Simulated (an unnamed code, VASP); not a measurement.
## One calculation of Sn4O9, two programs

```
Sn O
1.0
     0.00000    4.82719   -3.23815
     0.00000   -4.82719   -3.23815
    -4.82719    0.00000    3.23815
Sn O
4 9
Cartesian
  -2.3878 -2.2569 -1.6797
  -2.2913 2.4738 -1.6796
  0.1491 0.0663 -0.1223
  0.1162 0.0334 -3.2369
  -3.8568 -0.7877 -1.6796
  -3.7719 -0.8728 1.5586
  -1.3577 0.6436 -4.5098
  -0.8297 1.0122 -1.6796
  -3.2777 1.5552 -0.0534
  -3.3085 -3.1294 -0.0800
  -1.5152 -1.3362 -3.2792
  -1.3727 -1.3670 -0.0676
  -0.4613 -3.2870 -2.0875
```

Alike in both runs: functional PBE; k mesh 3 × 3 × 3; occupations gaussian, width 0.02 eV; no spin polarisation.

The unnamed code relaxed the structure, and its values are those at the end. VASP's run is a single point on that final structure, the one shown.

|  | VASP | unnamed code |
| --- | --- | --- |
| version | VASP 6.6.1 | unnamed code |
| potentials or method | VASP PAW PBE potentials, release 64 (Sn_d, O_h) | scalar-relativistic, plane waves, PAW |
| plane-wave cutoff (eV) | 1000 | 420 |
| valence electrons in the cell | 110 | 110 |

The unnamed code gave:

| Quantity | Value |
| --- | --- |
| gap on the k mesh at the Fermi level (eV) | 0.70 |
| least direct gap on the mesh (eV) | 1.22 |
| rms of the force components (eV/Å) | 0.002 |

Problem. What did VASP give for the same quantities?

Solution. gap on the k mesh at the Fermi level (eV): 0.69; least direct gap on the mesh (eV): 1.22; rms of the force components (eV/Å): 0.012.

With one functional, cell and mesh, what is left measures potentials, basis and numerics.

The k mesh is coarse, so the values compare programs but aren't converged.

How long it took:

|  | unnamed code | VASP |
| --- | --- | --- |
| wall time | 206 s | not given |
| run on | 4 threads | 1 core |
| processor | Intel Xeon at 2.5 GHz (Skylake/Cascade Lake) | AMD EPYC 7R13 (Zen 3) |
| launch command | `dft run input.yaml --threads 4 --pin off --max-ram 10240MiB --backend cpu --events-out ev --progress --plain --runs-dir out` | `mpirun -np 1 vasp_std > vasp.out` |

Each run was timed once on a shared host, so it is rough. The unnamed code's time covers its whole relaxation, of 17 steps. The unnamed code was a development build. These times show the scale of the cost.
